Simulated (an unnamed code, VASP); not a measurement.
One calculation of BAu, two programs

The input INCAR:

```
SYSTEM = BAu
PREC = Accurate ; ENCUT = 500
EDIFF = 1E-6 ; ISMEAR = -1
SIGMA = 0.0186 ; LREAL = .False.
LASPH = .True. ; NELM = 120
ALGO = Normal ; ISIF = 2
LWAVE = .False. ; LCHARG = .False.
GGA = PE ; NBANDS = 14
GGA_COMPAT = .False.
```

KPOINTS

```
regular mesh
0
Gamma
  13 13 13
  0 0 0
```

POSCAR

```
BAu
1.0
    0.0000000000      2.2921250000      2.2921250000
    2.2921250000      0.0000000000      2.2921250000
    2.2921250000      2.2921250000      0.0000000000
Au B
1 1
Direct
    0.0000000000      0.0000000000      0.0000000000
    0.5000000000      0.5000000000      0.5000000000
```

Input for the unnamed code:

```yaml
crystal:
  lattice:
    - [0.0, 2.292125, 2.292125]
    - [2.292125, 0.0, 2.292125]
    - [2.292125, 2.292125, 0.0]
  atoms:
    - { symbol: Au, position: [0.0, 0.0, 0.0] }
    - { symbol: B, position: [0.5, 0.5, 0.5] }
  symmetry: { tolerance: 0.0003 }
kpoints:
  mp_grid: { grid: [13, 13, 13], shift: [0, 0, 0] }
  band_path:
    path:
      - [0.0, 0.0, 0.0]
      - [0.5, 0.0, 0.5]
      - [0.625, 0.25, 0.625]
      - [0.375, 0.375, 0.75]
      - [0.0, 0.0, 0.0]
      - [0.5, 0.5, 0.5]
      - [0.5, 0.25, 0.75]
      - [0.5, 0.0, 0.5]
    npoints: 8
magnetization:
  spin_polarized: false
scf:
  occupations: { method: fermi_dirac, width: 0.0186 }
  lower_state_search: "off"
  max_iter: 200
hamiltonian:
  pseudopotentials: { kind: paw }
  xc: pbe
basis:
  ecutwfc: 420
  fft_grid_basis: typed
output:
  forces: true
  stress: true
  eigenvalues: true
  bader: true
  populations: true
  elf: true
  write_potential: true
  volumetric_format: npy
  dos:
    e_range: [-12, 8]
    de: 0.05
    projected: { site_lists: { Au: [Au], B: [B] } }
checkpoint:
  read: saved_state
```

Alike in both runs: task single point; functional PBE; k mesh 13 × 13 × 13; occupations fermi-dirac, width 0.0186 eV; no spin polarisation.

```csv
,VASP,unnamed code
version,VASP 6.6.1,unnamed code
potentials or method,"VASP PAW PBE potentials, release 64 (Au, B), cutoff 500 eV",PAW plane waves
valence electrons in the cell,14,22
```

|  | VASP | unnamed code | unnamed code less VASP |
| --- | --- | --- | --- |
| pressure (GPa) | 13.7 | 14.0 | +0.31 |

VASP's potentials hold 14 valence electrons a cell and the unnamed code's 22, so a difference there can come from the potentials and not from the codes.

Spin-orbit coupling is off throughout.
